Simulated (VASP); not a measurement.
A run of VASP 6.6.1:

The input INCAR:

```
PREC     = Accurate       # precision mode
ENCUT    = 520            # plane-wave cutoff, eV
EDIFF    = 1E-6           # SCF threshold, eV
ISMEAR   = 0              # smearing method
SIGMA    = 0.01           # smearing width, eV
LREAL    = Auto         
LASPH    = True           # aspherical terms in the spheres
NELM     = 120            # most SCF steps
ALGO     = Normal         # electronic algorithm
ISIF     = 2              # what is computed and relaxed
LWAVE    = False          # write WAVECAR
LCHARG   = False          # write CHGCAR
GGA      = PE             # functional
NELECT   = 144.0        
NBANDS   = 96             # bands
GGA_COMPAT= False
```

KPOINTS

```
Automatic mesh
0
Gamma
  1 1 1
  0.25 0.25 0.25
```

File POSCAR:

```
B18N17O
1.0
    7.4650312809      0.0000000000      0.0000000000
   -3.7325156404      6.4649067293      0.0000000000
    0.0000000000      0.0000000000      6.4954828800
B N O
18 17 1
Direct
    0.1101495737      0.2218621843      0.2506507196
    0.2210030970      0.1116535508      0.7497219954
    0.1116424837      0.5565112211      0.2511296919
    0.2210076747      0.4450701477      0.7506450023
    0.1115031190      0.8885508933      0.2510523274
    0.2212715502      0.7785221995      0.7504416620
    0.4409171430      0.2156908673      0.2503026086
    0.5547682524      0.1116738970      0.7501230526
    0.4413938772      0.5586156179      0.2504006487
    0.5546480970      0.4451755087      0.7501231692
    0.4436883928      0.8884420397      0.2503291474
    0.5547976699      0.7788754843      0.7506083290
    0.7781152304      0.2219130166      0.2503881050
    0.8879856068      0.1119199277      0.7502234338
    0.7844410062      0.5591620485      0.2506469212
    0.8881395015      0.4450830744      0.7505971609
    0.7782537423      0.8899419002      0.2502272839
    0.8881646376      0.7788510556      0.7502330527
    0.1106144515      0.2226030376      0.7501224830
    0.2226002256      0.1126685484      0.2505962690
    0.1105625192      0.5559198812      0.7511668869
    0.2228299925      0.4447731769      0.2509549184
    0.1105505619      0.8892492806      0.7497497701
    0.2218201508      0.7782600480      0.2513639916
    0.4439505315      0.2226495280      0.7496157263
    0.5554564829      0.1127153541      0.2501117154
    0.4439713469      0.5558876867      0.7504243957
    0.4438996818      0.8892551292      0.7506518050
    0.5553355292      0.7771999230      0.2499941001
    0.7772348985      0.2226088592      0.7502209543
    0.8884036212      0.1116483519      0.2504287649
    0.7771558274      0.5558925685      0.7504346081
    0.8873214528      0.4445871613      0.2509521964
    0.7772708472      0.8892829666      0.7504576926
    0.8874166754      0.7774655979      0.2507669526
    0.5552490445      0.4448642572      0.2503063401
```

Potentials or basis: VASP PAW PBE potentials, release 64 (B, N, O).

Launch:

```sh
$ cat potpaw_PBE.64/B/POTCAR potpaw_PBE.64/N/POTCAR potpaw_PBE.64/O/POTCAR > POTCAR
$ mpirun -np 1 vasp_std > vasp.out
```

Hardware: 1 thread of Intel(R) Xeon(R) Processor (Emerald Rapids) (shared host).

**Question.** Estimate the wall time of this run.

**Answer.** Run time: 6 min on 1 thread of Intel(R) Xeon(R) Processor (Emerald Rapids), on a shared host, peak memory 0.44 GiB. Counts: scf iterations 16, k points 6.
